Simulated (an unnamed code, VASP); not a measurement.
One calculation of ZnS, two programs

```
CELL_PARAMETERS angstrom
0.00000 2.67760 2.70465
2.67760 0.00000 2.70465
2.67760 2.67760 0.00000
ATOMIC_POSITIONS crystal
Zn 0.00000 0.00000 0.00000
S 0.75000 0.75000 0.75000
```

Change from the starting cell: equal xx and yy strain of -1 %, crystal datasets.

Alike in both runs: task electric field gradients; functional PBEsol; k mesh 8 × 8 × 8; occupations fermi-dirac, width 0.01 eV; no spin polarisation.

|  | VASP | unnamed code |
| --- | --- | --- |
| version | VASP 6.6.1 | unnamed code |
| potentials or method | VASP PAW PBE potentials, release 64 (Zn, S), cutoff 400 eV | all-electron PAW with datasets made for the crystal, scalar-relativistic |

The unnamed code gave:

- gap on the k mesh at the Fermi level (eV): 2.04
- pressure (GPa): -0.7
- traceless stress, the component that is largest in VASP (GPa): -0.29
- size of Vzz on the site where it differs most (V/Å²): 1.9

**Question.** Which values does VASP return?

**Answer.** gap on the k mesh at the Fermi level (eV): 2.04; pressure (GPa): -0.8; traceless stress, the component that is largest in VASP (GPa): -0.29; size of Vzz on the site where it differs most (V/Å²): 1.8.

VASP's potentials were made for PBE, not for PBEsol. The unnamed code ran all-electron here, and VASP with PAW potentials.

Run times:

- unnamed code: 10 s of wall time on 1 thread of an Arm Neoverse V2, started by `dft run input.yaml --threads 1 --pin off --max-ram 3072MiB --backend cpu --events-out ev --progress --plain --runs-dir out`.

Each run was timed once on a host shared with other jobs, which can slow it. A time includes anything else that the run computed. The unnamed code was a development build.
